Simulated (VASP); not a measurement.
Here is a VASP 6.6.1 calculation.

Contents of INCAR:

```
SYSTEM = NbC
PREC = Accurate
ENCUT = 600
EDIFF = 1E-6
ISMEAR = -1
SIGMA = 0.05
LREAL = .FALSE.
LASPH = .TRUE.
NELM = 120
ALGO = Normal
ISIF = 2
LWAVE = .FALSE.
LCHARG = .FALSE.
GGA = CA
NBANDS = 16
GGA_COMPAT = .FALSE.
```

File KPOINTS:

```
Automatic mesh
0
G
  10 10 10
  0 0 0
```

POSCAR

```
NbC
1.0
    0.0000000000      2.2043496763      2.2043496763
    2.2043496763      0.0000000000      2.2043496763
    2.2043496763      2.2043496763      0.0000000000
Nb C
1 1
Direct
    0.0000000000      0.0000000000      0.0000000000
    0.5000000000      0.5000000000      0.5000000000
```

Potentials or basis: VASP PAW LDA potentials, release 64 (Nb_sv, C).

Launch:

```bash
$ cat potpaw_LDA.64/Nb_sv/POTCAR potpaw_LDA.64/C/POTCAR > POTCAR
$ mpirun -np 1 vasp_std > vasp.out
```

(1) Estimate the pressure.

Results:

(1) 4.1 GPa.

Time and hardware: the LDA single point behind this (2 atoms in its input) took 21 s of wall time on one MPI rank of Intel Xeon 6975P-C. The host was shared with other jobs.
